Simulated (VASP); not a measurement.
# TiB (Fm-3m) in VASP: notebook

The runs below take TiB through single point, relaxation of cell and atoms, with PBE.

All numbers are computed with VASP 6.6.1; they aren't measurements. Logs are shortened: lines on timing, memory, paths and dates and some standing lists are left out, and cuts for length are marked.

## Step 1: The cell of the first run

Symmetry: Fm-3m, No. 225, cubic system. Conventional cell: a = 4.531 Å, b = 4.531 Å, c = 4.531 Å, α = 90.00°, β = 90.00°, γ = 90.00°. Ti (site symmetry m-3m) has 6 B at 2.27 Å within 3.0 Å. Within 3.0 Å of B (site symmetry m-3m) lie 6 Ti at 2.27 Å.

The cell was generated, and may not be a known phase.

## Step 2: Single point, PBE

INCAR reads:

```
PREC = Accurate
ENCUT = 500
EDIFF = 1E-6
ISMEAR = 0
SIGMA = 0.1
LREAL = F
LASPH = T
NELM = 120
ALGO = Normal
ISIF = 2
LWAVE = F
LCHARG = F
GGA = PE
NBANDS = 14
GGA_COMPAT = F
```

KPOINTS reads:

```
regular mesh
0
Gamma
  22 22 22
```

POSCAR reads:

```
TiB
1.0
    0.0000000000      2.2654814904      2.2654814904
    2.2654814904      0.0000000000      2.2654814904
    2.2654814904      2.2654814904      0.0000000000
Ti B
1 1
Direct
    0.0000000000      0.0000000000      0.0000000000
    0.5000000000      0.5000000000      0.5000000000
```

Potentials or basis: VASP PAW PBE potentials, release 64 (Ti_sv, B).

Command:

```sh
$ cat potpaw_PBE.64/Ti_sv/POTCAR potpaw_PBE.64/B/POTCAR > POTCAR
$ mpirun -np 1 vasp_std > vasp.out
```

OUTCAR:

```text
PREC = Accurate
   ENCUT = 500
   EDIFF = 1E-6
   ISMEAR = 0
   LREAL = F
   LASPH = T
   NELM = 120
   ISIF = 2
   GGA = PE

 ion  position               nearest neighbor table
   1  0.000  0.000  0.000-   2 2.27   2 2.27   2 2.27   2 2.27   2 2.27   2 2.27
   2  0.500  0.500  0.500-   1 2.27   1 2.27   1 2.27   1 2.27   1 2.27   1 2.27

  LATTYP: Found a face centered cubic cell.
 ALAT       =     4.5309629808

  Lattice vectors:

 A1 = (   0.0000000000,   2.2654814904,   2.2654814904)
 A2 = (   2.2654814904,   0.0000000000,   2.2654814904)
 A3 = (   2.2654814904,   2.2654814904,   0.0000000000)

Analysis of symmetry for initial positions (statically):
=====================================================================
 Subroutine PRICEL returns:
 Original cell was already a primitive cell.

 Routine SETGRP: Setting up the symmetry group for a
 face centered cubic supercell.

 Subroutine GETGRP returns: Found 48 space group operations
 (whereof 48 operations were pure point group operations)
 out of a pool of 48 trial point group operations.

The static configuration has the point symmetry O_h .

Analysis of symmetry for dynamics (positions and initial velocities):
=====================================================================
 Subroutine PRICEL returns:
 Original cell was already a primitive cell.

 Routine SETGRP: Setting up the symmetry group for a
 face centered cubic supercell.

 Subroutine GETGRP returns: Found 48 space group operations
 (whereof 48 operations were pure point group operations)
 out of a pool of 48 trial point group operations.

The dynamic configuration has the point symmetry O_h .

 Subroutine INISYM returns: Found 48 space group operations
 (whereof 48 operations are pure point group operations),
 and found     1 'primitive' translations

----------------------------------------------------------------------------------------

                                     Primitive cell

  volume of cell :      23.2547

  direct lattice vectors                    reciprocal lattice vectors
     0.000000000  2.265481490  2.265481490    -0.220703635  0.220703635  0.220703635
     2.265481490  0.000000000  2.265481490     0.220703635 -0.220703635  0.220703635
     2.265481490  2.265481490  0.000000000     0.220703635  0.220703635 -0.220703635

  length of vectors
     3.203874649  3.203874649  3.203874649     0.382269909  0.382269909  0.382269909

  position of ions in fractional coordinates (direct lattice)
     0.000000000  0.000000000  0.000000000
     0.500000000  0.500000000  0.500000000

  ion indices of the primitive-cell ions
   primitive index   ion index
                 1           1
                 2           2

----------------------------------------------------------------------------------------

 KPOINTS: regular mesh

Automatic generation of k-mesh.
 Grid dimensions read from file:
 generate k-points for:   22   22   22

 Generating k-lattice:

  Cartesian coordinates                     Fractional coordinates (reciprocal lattice)
    -0.010031983  0.010031983  0.010031983     0.045454545  0.000000000  0.000000000
     0.010031983 -0.010031983  0.010031983     0.000000000  0.045454545  0.000000000
     0.010031983  0.010031983 -0.010031983     0.000000000  0.000000000  0.045454545

  Length of vectors
     0.017375905  0.017375905  0.017375905

  Shift w.r.t. Gamma in fractional coordinates (k-lattice)
     0.000000000  0.000000000  0.000000000

 Subroutine IBZKPT returns following result:
 ===========================================

 Found    328 irreducible k-points:

 Following reciprocal coordinates:
            Coordinates               Weight
  0.000000  0.000000  0.000000      1.000000
  0.045455  0.000000  0.000000      8.000000
  0.090909  0.000000  0.000000      8.000000
  0.136364  0.000000  0.000000      8.000000
  0.181818  0.000000  0.000000      8.000000
  0.227273  0.000000  0.000000      8.000000
[... 16 lines left out ...]
  0.500000  0.045455  0.000000     24.000000
 -0.454545  0.045455  0.000000     24.000000
 [... further k-points ...]
   k-points           NKPTS =    328   k-points in BZ     NKDIM =    328   number of bands    NBANDS=     14
   number of dos      NEDOS =    301   number of ions     NIONS =      2
   total plane-waves  NPLWV =  13824
   dimension x,y,z NGX =    24 NGY =   24 NGZ =   24
   dimension x,y,z NGXF=    48 NGYF=   48 NGZF=   48
   ions per type =               1   1
   NGX,Y,Z   is equivalent  to a cutoff of  12.45, 12.45, 12.45 a.u.
   NGXF,Y,Z  is equivalent  to a cutoff of  24.91, 24.91, 24.91 a.u.
 SYSTEM =  unknown system
   PREC   = accura    normal or accurate (medium, high low for compatibility)
   ISTART =      0    job   : 0-new  1-cont  2-samecut
   ICHARG =      2    charge: 1-file 2-atom 10-const
   ISPIN  =      1    spin polarized calculation?
   LNONCOLLINEAR =      F non collinear calculations
   LSORBIT =      F    spin-orbit coupling
   LASPH  =      T    aspherical Exc in radial PAW
   ENCUT  =  500.0 eV  36.75 Ry    6.06 a.u.   5.84  5.84  5.84*2*pi/ulx,y,z
   NELM   =    120;   NELMIN=  2; NELMDL= -5     # of ELM steps
   EDIFF  = 0.1E-05   stopping-criterion for ELM
   LREAL  =      F    real-space projection
   EDIFFG = 0.1E-04   stopping-criterion for IOM
   NSW    =      0    number of steps for IOM
   IBRION =     -1    ionic relax: 0-MD 1-quasi-New 2-CG
   NFREE  =      0    steps in history (QN), initial steepest desc. (CG)
   ISIF   =      2    stress and relaxation
   ISYM   =      2    0-nonsym 1-usesym 2-fastsym
   POTIM  = 0.5000    time-step for ionic-motion
   TEBEG  =    0.0;   TEEND  =   0.0 temperature during run
   PSTRESS=    0.0 pullay stress
   NELECT =      15.0000    total number of electrons
   NUPDOWN=      -1.0000    fix difference up-down
   EMIN   =  10.00;   EMAX   =-10.00  energy-range for DOS
   EFERMI =   0.00;   METHOD = LEGACY
   ISMEAR =     0;   SIGMA  =   0.10  broadening in eV -4-tet -1-fermi 0-gaus
   EFERMI_NEDOS =   21; number of points for ismear=-14 and -15
   IALGO  =     38    algorithm
   IMIX   =      4    mixing-type and parameters
     AMIX     =   0.40;   BMIX     =  1.00
     AMIX_MAG =   1.60;   BMIX_MAG =  1.00
  volume/ion in A,a.u.               =      11.63        78.47
  Fermi-wavevector in a.u.,A,eV,Ry     =   1.414495  2.673008 27.222482  2.000796
  Thomas-Fermi vector in A             =   2.536031
   LORBIT       =      0    0 simple, 1 ext, 2 COOP (PROOUT), +10 PAW based schemes
   GGA     = PE    functional components
   LHFCALC =     F    Hartree Fock is set to
   AEXX    =    0.0000 exact exchange contribution
   IVDW    =     0    specifies the selected vdW correction
   LEPSILON=     F    determine dielectric tensor
   LRPA    =     F    only Hartree local field effects (RPA)
 non-spin polarized calculation
 Gauss-broadening in eV      SIGMA  =   0.10
  energy-cutoff  :      500.00
  volume of cell :       23.25
 maximum number of plane-waves:       609
   NGX = 11   NGY = 11   NGZ = 11

 number of electron      15.0000003 magnetization

 Free energy of the ion-electron system (eV)
  ---------------------------------------------------
  ext. energy  EPLUGINS =         0.00000000
  ---------------------------------------------------
  free energy    TOTEN  =       -15.18164985 eV

  energy without entropy =      -15.17581217  energy(sigma->0) =      -15.17873101

 E-fermi :   7.1828     XC(G=0): -11.9278

 val. band max:        7.1810289661   @ k =  -0.2273   0.0455   0.0000
 cond. band min:       7.1861561829   @ k =   0.5000   0.2727   0.0455
 fundamental gap:      0.0051272168
 Fermi energy:         7.1828350414

 k-point     1 :       0.0000    0.0000    0.0000
  band No.  band energies     occupation
      1     -48.6332      2.00000
      2     -24.7501      2.00000
      3     -24.7501      2.00000
      4     -24.7501      2.00000
      5      -1.7961      2.00000
      6       8.6197      0.00000
      7       8.6197      0.00000
      8       8.6197      0.00000
      9       9.4547      0.00000
     10       9.4547      0.00000
     11      11.6469      0.00000
     12      11.6469      0.00000
     13      11.6469      0.00000
     14      20.8929      0.00000

 k-point     2 :       0.0455    0.0000    0.0000
  band No.  band energies     occupation
      1     -48.6324      2.00000
      2     -24.7564      2.00000
      3     -24.7508      2.00000
      4     -24.7508      2.00000
      5      -1.7500      2.00000
      6       8.5212      0.00000
      7       8.6195      0.00000
      8       8.6195      0.00000
      9       9.3124      0.00000
     10       9.3124      0.00000
     11      11.6481      0.00000
     12      11.8521      0.00000
     13      11.8521      0.00000
     14      20.8963      0.00000

 k-point     3 :       0.0909    0.0000    0.0000
  band No.  band energies     occupation
      1     -48.6300      2.00000
      2     -24.7749      2.00000
      3     -24.7528      2.00000
      4     -24.7527      2.00000
      5      -1.6132      2.00000
      6       8.2412      0.00000
      7       8.5368      0.00000
      8       8.5368      0.00000
      9       9.0900      0.00000
     10       9.0900      0.00000
     11      11.6494      0.00000
     12      12.3418      0.00000
     13      12.3418      0.00000
     14      20.8695      0.00000
[... 324 lines left out ...]
 k-point    23 :       0.5000    0.0455    0.0000
  band No.  band energies     occupation
      1     -48.5925      2.00000
      2     -25.0533      2.00000
      3     -24.7876      2.00000
      4     -24.7852      2.00000
      5       2.3374      2.00000
      6       3.1090      2.00000
      7       6.1390      2.00000
      8       6.1898      2.00000
      9      10.5697      0.00000
     10      10.6072      0.00000
     11      11.9010      0.00000
     12      16.4207      0.00000
     13      16.5776      0.00000
     14      17.0899      0.00000

 k-point    24 :      -0.4545    0.0455    0.0000
  band No.  band energies     occupation
      1     -48.5928      2.00000
      2     -25.0513      2.00000
      3     -24.7886      2.00000
      4     -24.7837      2.00000
      5       2.1884      2.00000
      6       3.2625      2.00000
      7       6.1690      2.00000
      8       6.1815      2.00000
      9      10.5472      0.00000
     10      10.6005      0.00000
     11      11.8958      0.00000
     12      16.3147      0.00000
     13      16.7088      0.00000
     14      17.0431      0.00000

 [... further k-points ...]
[... 5 lines left out ...]
  --------------------------------------------------------------------------------------
  -------------------------------------------------------------------------------------
  Total        0.0013490      0.0013490      0.0013490      0.0000000      0.0000000      0.0000000
  in kB        0.0929436      0.0929436      0.0929436      0.0000000      0.0000000      0.0000000
  external PRESSURE =       0.0929436 kB  Pullay stress =       0.0000000 kB

 VOLUME and BASIS-vectors are now :
 -----------------------------------------------------------------------------
  energy-cutoff  :      500.00
  volume of cell :       23.25
      direct lattice vectors                 reciprocal lattice vectors
     0.000000000  2.265481490  2.265481490    -0.220703635  0.220703635  0.220703635
     2.265481490  0.000000000  2.265481490     0.220703635 -0.220703635  0.220703635
     2.265481490  2.265481490  0.000000000     0.220703635  0.220703635 -0.220703635

 POSITION                                       TOTAL-FORCE (eV/Angst)
 -----------------------------------------------------------------------------------
      0.00000      0.00000      0.00000        -0.000000     -0.000000     -0.000000
      2.26548      2.26548      2.26548         0.000000      0.000000      0.000000
 -----------------------------------------------------------------------------------
    total drift:                                0.000000     -0.000000     -0.000000

  FREE ENERGIE OF THE ION-ELECTRON SYSTEM (eV)
  ---------------------------------------------------
  free  energy   TOTEN  =       -15.1816498468 eV

  energy  without entropy=      -15.1758121728  energy(sigma->0) =      -15.17873101
```

Wall time 62 s (1 thread of Intel Xeon 8481C, shared host); peak memory 0.23 GiB.

What came out:

| Property | Result |
| --- | --- |
| Free energy | -15.1816 eV |
| Pressure | 0.0 GPa |
| Band gap on the k mesh | zero (an odd number of electrons rules out a gap without spin polarisation) |

Caveat: an odd number of electrons without spin polarisation forces a metal; a magnetic or distorted state may lie lower.

(Continued in part 2 of 2.)

The gap in the log of VASP goes by the Fermi energy; the results here count the filled bands.